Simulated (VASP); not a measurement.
# HfSiW3 (P6_3/mmc) in VASP: single point with PBE

Aim: the single point of HfSiW3 with PBE.

Everything below comes from runs of VASP 6.6.1. Logs are shortened: lines on timing, memory, paths and dates and some standing lists are left out, and cuts for length are marked.

## 1. The cell of the first run

It takes space group P6_3/mmc (No. 194, hexagonal). The conventional cell has a = 4.444 Å, b = 4.444 Å, c = 9.759 Å, α = 90.00°, β = 90.00°, γ = 120.00°. Hf (site symmetry -6m2) has 2 Si at 2.44 Å and 9 W at 2.57 to 3.06 Å within 3.2 Å. Within 3.2 Å of Si (site symmetry -3m) lie 2 Hf at 2.44 Å and 6 W at 2.68 Å. Within 3.5 Å of W (site symmetry 3m) lie 3 Si at 2.68 Å and 8 W at 2.99 to 3.35 Å and 3 Hf at 3.06 Å. W (site symmetry -6m2) has 3 Hf at 2.57 Å and 8 W at 3.06 to 3.21 Å within 3.4 Å.

The cell was generated, and may not be a known phase.

## 2. Single point, PBE

INCAR reads:

```
ALGO = Normal
EDIFF = 1E-6
ENCUT = 500
GGA = PE
GGA_COMPAT = F
ISIF = 2
ISMEAR = 0
LASPH = T
LCHARG = T
LELF = T
LREAL = F
LVHAR = T
LWAVE = F
NBANDS = 67
NELM = 120
PREC = Accurate
SIGMA = 0.2
```

KPOINTS reads:

```
k-points
0
Gamma
  4 4 2
```

POSCAR reads:

```
HfSiW3
1.0
    4.4440686432      0.0000000027      0.0000000000
   -2.2220343239      3.8486763399      0.0000000000
    0.0000000000      0.0000000000      9.7594445352
Hf Si W
2 2 6
Direct
    0.0000000000      0.0000000000      0.2500000000
    0.0000000000      0.0000000000      0.7500000000
    0.0000000000      0.0000000000      0.0000000000
    0.0000000000      0.0000000000      0.5000000000
    0.3333333333      0.6666666667      0.9215018462
    0.6666666667      0.3333333333      0.4215018462
    0.6666666667      0.3333333333      0.0784981538
    0.3333333333      0.6666666667      0.5784981538
    0.3333333333      0.6666666667      0.2500000000
    0.6666666667      0.3333333333      0.7500000000
```

Potentials or basis: VASP PAW PBE potentials, release 64 (Hf_pv, Si, W_sv).

The run is started by

```console
cat potpaw_PBE.64/Hf_pv/POTCAR potpaw_PBE.64/Si/POTCAR potpaw_PBE.64/W_sv/POTCAR > POTCAR
mpirun -np 1 vasp_std > vasp.out
```

OUTCAR:

```text
EDIFF = 1E-6
   ENCUT = 500
   GGA = PE
   ISIF = 2
   ISMEAR = 0
   LASPH = T
   LREAL = F
   NELM = 120
   PREC = Accurate

 ion  position               nearest neighbor table
   1  0.000  0.000  0.250-   3 2.44   4 2.44   9 2.57   9 2.57   9 2.57   6 3.06   7 3.06   7 3.06
                             6 3.06   7 3.06   6 3.06
   2  0.000  0.000  0.750-   3 2.44   4 2.44  10 2.57  10 2.57  10 2.57   5 3.06   8 3.06   5 3.06
                             8 3.06   5 3.06   8 3.06
   3  0.000  0.000  0.000-   1 2.44   2 2.44   5 2.68   7 2.68   7 2.68   5 2.68   7 2.68   5 2.68

   4  0.000  0.000  0.500-   1 2.44   2 2.44   6 2.68   8 2.68   6 2.68   8 2.68   6 2.68   8 2.68

   5  0.333  0.667  0.922-   3 2.68   3 2.68   3 2.68   7 2.99   7 2.99   7 2.99   2 3.06  10 3.06
                            10 3.06   2 3.06   2 3.06  10 3.06   9 3.21   8 3.35
   6  0.667  0.333  0.422-   4 2.68   4 2.68   4 2.68   8 2.99   8 2.99   8 2.99   1 3.06   9 3.06
                             9 3.06   1 3.06   1 3.06   9 3.06  10 3.21   7 3.35
   7  0.667  0.333  0.078-   3 2.68   3 2.68   3 2.68   5 2.99   5 2.99   5 2.99   1 3.06   9 3.06
                             9 3.06   1 3.06   1 3.06   9 3.06  10 3.21   6 3.35
   8  0.333  0.667  0.578-   4 2.68   4 2.68   4 2.68   6 2.99   6 2.99   6 2.99   2 3.06  10 3.06
                            10 3.06   2 3.06   2 3.06  10 3.06   9 3.21   5 3.35
   9  0.333  0.667  0.250-   1 2.57   1 2.57   1 2.57   6 3.06   7 3.06   6 3.06   7 3.06   7 3.06
                             6 3.06   8 3.21   5 3.21
  10  0.667  0.333  0.750-   2 2.57   2 2.57   2 2.57   8 3.06   5 3.06   8 3.06   5 3.06   8 3.06
                             5 3.06   6 3.21   7 3.21

  LATTYP: Found a hexagonal cell.
 ALAT       =     4.4440686432
 C/A-ratio  =     2.1960607089

  Lattice vectors:

 A1 = (   4.4440686432,   0.0000000027,   0.0000000000)
 A2 = (  -2.2220343239,   3.8486763399,   0.0000000000)
 A3 = (   0.0000000000,   0.0000000000,   9.7594445352)

Analysis of symmetry for initial positions (statically):
=====================================================================
 Subroutine PRICEL returns:
 Original cell was already a primitive cell.

 Routine SETGRP: Setting up the symmetry group for a
 hexagonal supercell.

 Subroutine GETGRP returns: Found 24 space group operations
 (whereof 12 operations were pure point group operations)
 out of a pool of 24 trial point group operations.

The static configuration has the point symmetry D_3d.
 The point group associated with its full space group is D_6h.

Analysis of symmetry for dynamics (positions and initial velocities):
=====================================================================
 Subroutine PRICEL returns:
 Original cell was already a primitive cell.

 Routine SETGRP: Setting up the symmetry group for a
 hexagonal supercell.

 Subroutine GETGRP returns: Found 24 space group operations
 (whereof 12 operations were pure point group operations)
 out of a pool of 24 trial point group operations.

The dynamic configuration has the point symmetry D_3d.
 The point group associated with its full space group is D_6h.

 Subroutine INISYM returns: Found 24 space group operations
 (whereof 12 operations are pure point group operations),
 and found     1 'primitive' translations

----------------------------------------------------------------------------------------

                                     Primitive cell

  volume of cell :     166.9234

  direct lattice vectors                    reciprocal lattice vectors
     4.444068643  0.000000003  0.000000000     0.225019026  0.129914796  0.000000000
    -2.222034324  3.848676340  0.000000000    -0.000000000  0.259829591  0.000000000
     0.000000000  0.000000000  9.759444535     0.000000000  0.000000000  0.102464848

  length of vectors
     4.444068643  4.444068643  9.759444535     0.259829591  0.259829591  0.102464848

  position of ions in fractional coordinates (direct lattice)
     0.000000000  0.000000000  0.250000000
     0.000000000  0.000000000  0.750000000
     0.000000000  0.000000000  0.000000000
     0.000000000  0.000000000  0.500000000
     0.333333333  0.666666667  0.921501846
     0.666666667  0.333333333  0.421501846
     0.666666667  0.333333333  0.078498154
     0.333333333  0.666666667  0.578498154
     0.333333333  0.666666667  0.250000000
     0.666666667  0.333333333  0.750000000

  ion indices of the primitive-cell ions
   primitive index   ion index
                 1           1
                 2           2
                 3           3
                 4           4
                 5           5
                 6           6
                 7           7
                 8           8
                 9           9
                10          10

----------------------------------------------------------------------------------------

 KPOINTS: k-points

Automatic generation of k-mesh.
 Grid dimensions read from file:
 generate k-points for:    4    4    2

 Generating k-lattice:

  Cartesian coordinates                     Fractional coordinates (reciprocal lattice)
     0.056254757  0.032478699  0.000000000     0.250000000  0.000000000  0.000000000
    -0.000000000  0.064957398  0.000000000     0.000000000  0.250000000  0.000000000
     0.000000000  0.000000000  0.051232424     0.000000000  0.000000000  0.500000000

  Length of vectors
     0.064957398  0.064957398  0.051232424

  Shift w.r.t. Gamma in fractional coordinates (k-lattice)
     0.000000000  0.000000000  0.000000000

 Subroutine IBZKPT returns following result:
 ===========================================

 Found      8 irreducible k-points:

 Following reciprocal coordinates:
            Coordinates               Weight
  0.000000  0.000000  0.000000      1.000000
  0.250000  0.000000  0.000000      6.000000
  0.500000  0.000000  0.000000      3.000000
  0.250000  0.250000  0.000000      6.000000
  0.000000  0.000000  0.500000      1.000000
  0.250000  0.000000  0.500000      6.000000
  0.500000  0.000000  0.500000      3.000000
  0.250000  0.250000  0.500000      6.000000
   k-points           NKPTS =      8   k-points in BZ     NKDIM =      8   number of bands    NBANDS=     67
   number of dos      NEDOS =    301   number of ions     NIONS =     10
   total plane-waves  NPLWV =  73728
   dimension x,y,z NGX =    32 NGY =   32 NGZ =   72
   dimension x,y,z NGXF=    64 NGYF=   64 NGZF=  144
   ions per type =               2   2   6
   NGX,Y,Z   is equivalent  to a cutoff of  11.97, 11.97, 12.26 a.u.
   NGXF,Y,Z  is equivalent  to a cutoff of  23.94, 23.94, 24.53 a.u.
 SYSTEM =  unknown system
   PREC   = accura    normal or accurate (medium, high low for compatibility)
   ISTART =      0    job   : 0-new  1-cont  2-samecut
   ICHARG =      2    charge: 1-file 2-atom 10-const
   ISPIN  =      1    spin polarized calculation?
   LNONCOLLINEAR =      F non collinear calculations
   LSORBIT =      F    spin-orbit coupling
   LASPH  =      T    aspherical Exc in radial PAW
   ENCUT  =  500.0 eV  36.75 Ry    6.06 a.u.   8.10  8.10 17.79*2*pi/ulx,y,z
   NELM   =    120;   NELMIN=  2; NELMDL= -5     # of ELM steps
   EDIFF  = 0.1E-05   stopping-criterion for ELM
   LREAL  =      F    real-space projection
   EDIFFG = 0.1E-04   stopping-criterion for IOM
   NSW    =      0    number of steps for IOM
   IBRION =     -1    ionic relax: 0-MD 1-quasi-New 2-CG
   NFREE  =      0    steps in history (QN), initial steepest desc. (CG)
   ISIF   =      2    stress and relaxation
   ISYM   =      2    0-nonsym 1-usesym 2-fastsym
   POTIM  = 0.5000    time-step for ionic-motion
   TEBEG  =    0.0;   TEEND  =   0.0 temperature during run
   PSTRESS=    0.0 pullay stress
   NELECT =     112.0000    total number of electrons
   NUPDOWN=      -1.0000    fix difference up-down
   EMIN   =  10.00;   EMAX   =-10.00  energy-range for DOS
   EFERMI =   0.00;   METHOD = LEGACY
   ISMEAR =     0;   SIGMA  =   0.20  broadening in eV -4-tet -1-fermi 0-gaus
   EFERMI_NEDOS =   21; number of points for ismear=-14 and -15
   IALGO  =     38    algorithm
   IMIX   =      4    mixing-type and parameters
     AMIX     =   0.40;   BMIX     =  1.00
     AMIX_MAG =   1.60;   BMIX_MAG =  1.00
  volume/ion in A,a.u.               =      16.69       112.65
  Fermi-wavevector in a.u.,A,eV,Ry     =   1.433205  2.708365 27.947422  2.054078
  Thomas-Fermi vector in A             =   2.552749
   LORBIT       =      0    0 simple, 1 ext, 2 COOP (PROOUT), +10 PAW based schemes
   GGA     = PE    functional components
   LHFCALC =     F    Hartree Fock is set to
   AEXX    =    0.0000 exact exchange contribution
   IVDW    =     0    specifies the selected vdW correction
   LEPSILON=     F    determine dielectric tensor
   LRPA    =     F    only Hartree local field effects (RPA)
 non-spin polarized calculation
 Gauss-broadening in eV      SIGMA  =   0.20
  energy-cutoff  :      500.00
  volume of cell :      166.92
 maximum number of plane-waves:      4256
   NGX = 17   NGY = 17   NGZ = 35

 number of electron     112.0000014 magnetization

 Free energy of the ion-electron system (eV)
  ---------------------------------------------------
  ext. energy  EPLUGINS =         0.00000000
  ---------------------------------------------------
  free energy    TOTEN  =      -101.17149388 eV

  energy without entropy =     -100.96316276  energy(sigma->0) =     -101.06732832

 E-fermi :   9.1178     XC(G=0): -12.6486

 val. band max:        9.0842943630   @ k =   0.0000   0.0000   0.0000
 cond. band min:       9.1260981702   @ k =   0.2500   0.2500   0.5000
 fundamental gap:      0.0418038072
 Fermi energy:         9.1178403869

 k-point     1 :       0.0000    0.0000    0.0000
  band No.  band energies     occupation
      1     -64.7391      2.00000
      2     -64.7361      2.00000
      3     -64.7104      2.00000
      4     -64.7079      2.00000
      5     -64.5077      2.00000
      6     -64.5072      2.00000
[... 59 lines left out ...]
     66      11.3316      0.00000
     67      11.5046      0.00000

 k-point     2 :       0.2500    0.0000    0.0000
  band No.  band energies     occupation
      1     -64.7351      2.00000
      2     -64.7325      2.00000
      3     -64.7136      2.00000
      4     -64.7114      2.00000
      5     -64.5086      2.00000
      6     -64.5081      2.00000
[... 59 lines left out ...]
     66      11.2625      0.00000
     67      11.3295      0.00000

 k-point     3 :       0.5000    0.0000    0.0000
  band No.  band energies     occupation
      1     -64.7287      2.00000
      2     -64.7266      2.00000
      3     -64.7191      2.00000
      4     -64.7172      2.00000
      5     -64.5093      2.00000
      6     -64.5091      2.00000
[... 59 lines left out ...]
     66      11.5527      0.00000
     67      11.9505      0.00000

 k-point     4 :       0.2500    0.2500    0.0000
  band No.  band energies     occupation
      1     -64.7287      2.00000
      2     -64.7266      2.00000
      3     -64.7191      2.00000
      4     -64.7172      2.00000
      5     -64.5093      2.00000
      6     -64.5091      2.00000
[... 59 lines left out ...]
     66      11.0582      0.00000
     67      11.8779      0.00000

 k-point     5 :       0.0000    0.0000    0.5000
  band No.  band energies     occupation
      1     -64.7377      2.00000
      2     -64.7377      2.00000
      3     -64.7090      2.00000
      4     -64.7090      2.00000
      5     -64.5074      2.00000
      6     -64.5074      2.00000
[... 59 lines left out ...]
     66      11.5278      0.00000
     67      11.5278      0.00000

 k-point     6 :       0.2500    0.0000    0.5000
  band No.  band energies     occupation
      1     -64.7339      2.00000
      2     -64.7339      2.00000
      3     -64.7124      2.00000
      4     -64.7124      2.00000
      5     -64.5083      2.00000
      6     -64.5083      2.00000
[... 59 lines left out ...]
     66      11.6125      0.00000
     67      12.1655      0.00000

 k-point     7 :       0.5000    0.0000    0.5000
  band No.  band energies     occupation
      1     -64.7278      2.00000
      2     -64.7278      2.00000
      3     -64.7181      2.00000
      4     -64.7181      2.00000
      5     -64.5092      2.00000
      6     -64.5092      2.00000
[... 59 lines left out ...]
     66      11.3043      0.00000
     67      12.1477      0.00000

 k-point     8 :       0.2500    0.2500    0.5000
  band No.  band energies     occupation
      1     -64.7278      2.00000
      2     -64.7278      2.00000
      3     -64.7181      2.00000
      4     -64.7181      2.00000
      5     -64.5092      2.00000
      6     -64.5092      2.00000
[... 59 lines left out ...]
     66      11.0804      0.00000
     67      11.8604      0.00000

------------------------ aborting loop because EDIFF is reached ----------------------------------------

  FORCE on cell =-STRESS in cart. coord.  units (eV):
  Direction    XX          YY          ZZ          XY          YZ          ZX
  --------------------------------------------------------------------------------------
  -------------------------------------------------------------------------------------
  Total       -0.1661125     -0.1661125      0.9468510     -0.0000000      0.0000000      0.0000000
  in kB       -1.5943941     -1.5943941      9.0881397     -0.0000000      0.0000000      0.0000000
  external PRESSURE =       1.9664505 kB  Pullay stress =       0.0000000 kB

 VOLUME and BASIS-vectors are now :
 -----------------------------------------------------------------------------
  energy-cutoff  :      500.00
  volume of cell :      166.92
      direct lattice vectors                 reciprocal lattice vectors
     4.444068643  0.000000003  0.000000000     0.225019026  0.129914796  0.000000000
    -2.222034324  3.848676340  0.000000000    -0.000000000  0.259829591  0.000000000
     0.000000000  0.000000000  9.759444535     0.000000000  0.000000000  0.102464848

 POSITION                                       TOTAL-FORCE (eV/Angst)
 -----------------------------------------------------------------------------------
      0.00000      0.00000      2.43986         0.000000     -0.000000      0.000000
      0.00000      0.00000      7.31958         0.000000     -0.000000      0.000000
      0.00000      0.00000      0.00000         0.000000     -0.000000      0.000000
      0.00000      0.00000      4.87972         0.000000     -0.000000      0.000000
     -0.00000      2.56578      8.99335         0.000000      0.000000      0.037837
      2.22203      1.28289      4.11362        -0.000000     -0.000000      0.037837
      2.22203      1.28289      0.76610        -0.000000     -0.000000     -0.037837
     -0.00000      2.56578      5.64582        -0.000000      0.000000     -0.037837
     -0.00000      2.56578      2.43986        -0.000000      0.000000      0.000000
      2.22203      1.28289      7.31958        -0.000000     -0.000000      0.000000
 -----------------------------------------------------------------------------------
    total drift:                               -0.000000      0.000000      0.000000

  FREE ENERGIE OF THE ION-ELECTRON SYSTEM (eV)
  ---------------------------------------------------
  free  energy   TOTEN  =      -101.1714938774 eV

  energy  without entropy=     -100.9631627637  energy(sigma->0) =     -101.06732832
```

Wall time 2 min (1 thread of Intel Xeon 8481C, shared host); peak memory 0.29 GiB.

Results:

- Free energy: -101.1715 eV
- Pressure: 0.2 GPa
- Largest force: 0.038 eV/Å
- Band gap on the k mesh: zero (bands 56 and 57 overlap by 1.22 eV)

Forces in eV/Å, atoms in the order of the input:
```
Hf   0.000  0.000  0.000
Hf   0.000  0.000  0.000
Si   0.000  0.000  0.000
Si   0.000  0.000  0.000
W    0.000  0.000  0.038
W    0.000  0.000  0.038
W    0.000  0.000 -0.038
W    0.000  0.000 -0.038
W    0.000  0.000  0.000
W    0.000  0.000  0.000
```

Levels at points of the mesh, in eV from the Fermi level:
| k point | band 51 | band 52 | band 53 | band 54 | band 55 | band 56 | band 57 | band 58 | band 59 | band 60 |
| --- | --- | --- | --- | --- | --- | --- | --- | --- | --- | --- |
| (0.00, 0.00, 0.00) | -0.30 | -0.30 | -0.03 | -0.03 | 0.64 | 0.83 | 0.83 | 1.09 | 1.09 | 1.14 |
| (0.50, 0.00, 0.00) | -1.37 | -1.30 | -1.06 | -0.68 | -0.48 | -0.28 | -0.16 | -0.04 | 0.06 | 0.44 |
| (0.00, 0.00, 0.50) | -0.11 | -0.11 | -0.11 | -0.11 | 0.94 | 0.94 | 0.96 | 0.96 | 0.96 | 0.96 |
| (0.50, 0.00, 0.50) | -1.47 | -1.47 | -1.26 | -1.26 | -0.33 | -0.33 | -0.09 | -0.09 | 0.26 | 0.26 |

Caveat: the k points lie up to 0.41 Å⁻¹ apart, too coarse for converged energies and pressures of a metal; spin-orbit coupling is left out, which moves the levels of the heavy elements.

The gap in the log of VASP goes by the Fermi energy; the results here count the filled bands.